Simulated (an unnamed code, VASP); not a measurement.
## CoSi2: VASP beside the unnamed code

```
Co Si
1.0
     5.31251    0.00000    0.00000
     0.00000   -5.31251    0.00000
     0.00000    0.00000   -5.31251
Co Si
4 8
Direct
  0.97338 0.97338 0.00000
  0.50000 0.50000 0.00000
  0.50000 0.00000 0.50000
  0.00000 0.50000 0.50000
  0.25000 0.25000 0.25000
  0.75000 0.75000 0.25000
  0.75000 0.25000 0.75000
  0.25000 0.75000 0.75000
  0.75000 0.75000 0.75000
  0.25000 0.25000 0.75000
  0.25000 0.75000 0.25000
  0.75000 0.25000 0.25000
```

Alike in both runs: task single point; functional PBEsol; k mesh 10 × 10 × 10; occupations gaussian, width 0.15 eV; no spin polarisation.

```csv
,VASP,unnamed code
version,VASP 6.6.1,unnamed code
potentials or method,"VASP PAW PBE potentials, release 64 (Co, Si)","scalar-relativistic, plane waves, PAW"
plane-wave cutoff (eV),520,420
valence electrons in the cell,68,100
```

|  | VASP | unnamed code | unnamed code less VASP |
| --- | --- | --- | --- |
| gap on the k mesh at the Fermi level (eV) | none | none | - |
| pressure (GPa) | 1.1 | 1.0 | -0.15 |
| traceless stress, the component that is largest in VASP (GPa) | -0.95 | -0.94 | +0.017 |
| rms of the force components (eV/Å) | 0.593 | 0.585 | -0.0074 |

VASP's potentials were made for PBE, not for PBEsol. Atom by atom the forces differ by 0.008 eV/Å (rms over components). A gap of «none» marks a metal or a gap that the smearing closes. The functional is the same, so the differences come from potentials, cutoffs and numerics. VASP's potentials hold 68 valence electrons a cell and the unnamed code's 100, so a difference there can come from the potentials and not from the codes.

Time and hardware:

- unnamed code: 81 s of wall time on 1 thread of an Intel Xeon 6975P-C (Granite Rapids), started by `dft run input.yaml --threads 1 --pin off --max-ram 2560MiB --backend cpu --events-out ev --progress --plain --runs-dir out`.

Each time is that of a single run on a shared host, so it is rough. A run may also have computed things that aren't shown. The unnamed code was a development build.
